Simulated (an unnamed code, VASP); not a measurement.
ZrGa2Se2 in VASP and in the unnamed code

File INCAR:

```
PREC = Accurate
ENCUT = 500
EDIFF = 1E-6
ISMEAR = 0
SIGMA = 0.1
LREAL = F
LASPH = T
NELM = 200
ALGO = Normal
ISIF = 2
LWAVE = F
LCHARG = F
ISPIN = 2
MAGMOM = 1 0 0 0 0
LORBIT = 11
LMAXMIX = 4
GGA = PE
NBANDS = 37
GGA_COMPAT = F
```

The input KPOINTS:

```
Automatic mesh
0
Gamma
  6 6 4
```

File POSCAR:

```
ZrGa2Se2
1.0
    4.8998876803      0.0000000000      0.0000000000
   -2.4499438402      4.2434272068      0.0000000000
    0.0000000000      0.0000000000      5.5798082985
Zr Ga Se
1 2 2
Direct
    0.0000000000      0.0000000000      0.0000000000
    0.3333333333      0.6666666667      0.5000000000
    0.6666666667      0.3333333333      0.5000000000
    0.3333333333      0.6666666667      0.0000000000
    0.6666666667      0.3333333333      0.0000000000
```

Input for the unnamed code:

```yaml
crystal:
  lattice:
    - [4.8998876803, 0.0, 0.0]
    - [-2.4499438402, 4.2434272068, 0.0]
    - [0.0, 0.0, 5.5798082985]
  atoms:
    - { symbol: Zr, position: [0.0, 0.0, 0.0], spin: 1.0 }
    - { symbol: Ga, position: [0.3333333333, 0.6666666667, 0.5] }
    - { symbol: Ga, position: [0.6666666667, 0.3333333333, 0.5] }
    - { symbol: Se, position: [0.3333333333, 0.6666666667, 0.0] }
    - { symbol: Se, position: [0.6666666667, 0.3333333333, 0.0] }
basis:
  ecutwfc: 420
kpoints:
  mp_grid: { grid: [6, 6, 4] }
hamiltonian:
  xc: pbe
scf:
  occupations: { method: gaussian, width: 0.1 }
  lower_state_search: "off"
output:
  forces: true
  stress: true
  eigenvalues: true
  populations: true
magnetization:
  spin_polarized: true
```

Alike in both runs: task single point; functional PBE; k mesh 6 × 6 × 4; occupations gaussian, width 0.1 eV; collinear spin.

```csv
,VASP,unnamed code
version,VASP 6.6.1,unnamed code
potentials or method,"VASP PAW PBE potentials, release 64 (Zr_sv, Ga_d, Se)","scalar-relativistic, plane waves, PAW"
plane-wave cutoff (eV),500,420
valence electrons in the cell,50,70
```

VASP gave:

| Property | Result |
| --- | --- |
| gap on the k mesh at the Fermi level (eV) | none |
| pressure (GPa) | 0.2 |
| traceless stress, the component that is largest in VASP (GPa) | -0.16 |
| net moment per atom (μB) | 0.00 |

**Question.** What did the unnamed code give for the same quantities?

**Answer.** gap on the k mesh at the Fermi level (eV): none; pressure (GPa): 0.1; traceless stress, the component that is largest in VASP (GPa): -0.13; net moment per atom (μB): 0.00.

A gap of «none» marks a metal or a gap that the smearing closes. VASP's potentials hold 50 valence electrons a cell and the unnamed code's 70, so a difference there can come from the potentials and not from the codes. The unnamed code's warnings: seeded moment not kept.

How long it took:

- unnamed code: 24 s of wall time on 1 thread of an Intel Xeon Platinum 8375C (Ice Lake), started by `dft run input.yaml --threads 1 --pin off --max-ram 2560MiB --backend cpu --events-out ev --progress --plain --runs-dir out`.

Each time is that of a single run on a host shared with other jobs, which can slow it. A time includes anything else that the run computed. The unnamed code was a development build. These times show the scale of the cost.
